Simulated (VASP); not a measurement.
Here is a VASP 6.6.1 calculation.

The input INCAR:

```
SYSTEM = Cs2Ta
  PREC = Accurate
  ENCUT = 520
  EDIFF = 1E-6
  ISMEAR = 0
  SIGMA = 0.1
  LREAL = .False.
  LASPH = .True.
  NELM = 60
  ALGO = Fast
  ISIF = 2
  LWAVE = .False.
  LCHARG = .False.
  GGA = PE
  NBANDS = 22
```

File KPOINTS:

```
regular mesh
0
Gamma
  6 6 4
  0 0 0
```

The input POSCAR:

```
Cs2Ta
1.0
    6.7091826438      0.0000000000      0.0000000000
   -3.3545913220      5.8103226082      0.0000000000
    0.0000000000      0.0000000000      3.2424970555
Cs Ta
2 1
Direct
    0.3333333333      0.6666666667      0.5000000000
    0.6666666667      0.3333333333      0.5000000000
    0.0000000000      0.0000000000      0.0000000000
```

Potentials or basis: VASP PAW PBE potentials, release 64 (Cs_sv, Ta_pv).

The run is started by

```console
$ cat potpaw_PBE.64/Cs_sv/POTCAR potpaw_PBE.64/Ta_pv/POTCAR > POTCAR
$ mpirun -np 1 vasp_std > vasp.out
```

Q: What does it give for the band gap on the k mesh?

A: Zero (an odd number of electrons rules out a gap without spin polarisation).

Q: What does it give for the pressure?

A: 0.0 GPa.

Caveat: the k points lie up to 0.48 Å⁻¹ apart, too coarse for converged energies and pressures of a metal; spin-orbit coupling is left out, which moves the levels of the heavy elements.

Timing: the PBE single point behind this (3 atoms in its input) needed 2.3 min of wall time on one MPI rank of Intel Xeon 8259CL. The host was shared with other jobs, which can slow a run.
